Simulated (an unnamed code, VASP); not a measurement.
# One calculation of TiB2, two programs

```xyz
3
Lattice="2.9936 0.0000 0.0000 -1.4968 2.5926 0.0000 0.0000 0.0000 3.1602" Properties=species:S:1:pos:R:3 pbc="T T T"
Ti    0.0000    0.0000    0.0000
B     0.0000    1.7284    1.5801
B     1.4968    0.8642    1.5801
```

Alike in both runs: functional LDA; k mesh 18 × 18 × 14; occupations gaussian, width 0.1 eV; no spin polarisation.

The unnamed code relaxed the structure, and its values are those at the end. VASP's run is a single point on that final structure, the one shown.

```csv
,VASP,unnamed code
version,VASP 6.6.1,unnamed code
potentials or method,"VASP PAW LDA potentials, release 64 (Ti_sv, B), cutoff 520 eV","scalar-relativistic, plane waves, PAW"
valence electrons in the cell,18,18
```

The unnamed code gave:

| Property | Result |
| --- | --- |
| gap on the k mesh at the Fermi level (eV) | none |
| pressure (GPa) | 0.0 |

**Question.** Which values does VASP return?

**Answer.** gap on the k mesh at the Fermi level (eV): none; pressure (GPa): 0.6.

LDA's correlation is that of Perdew and Zunger in VASP and of Perdew and Wang (1992) in the unnamed code. A gap of «none» marks a metal or a gap that the smearing closes.

Run times:

|  | unnamed code | VASP |
| --- | --- | --- |
| wall time | 3.7 s | not given |
| run on | 4 threads | 1 core |
| processor | Intel Xeon 6975P-C (Granite Rapids) | Intel Xeon Platinum 8559C (Emerald Rapids) |
| launch command | `dft run input.yaml --threads 4 --pin off --max-ram 10240MiB --backend cpu --events-out ev --progress --plain --runs-dir out` | `mpirun -np 1 vasp_std > vasp.out` |

Each time is that of a single run on a host shared with other jobs, which can slow it. The unnamed code's time covers its whole relaxation, of 4 steps. The unnamed code was a development build.
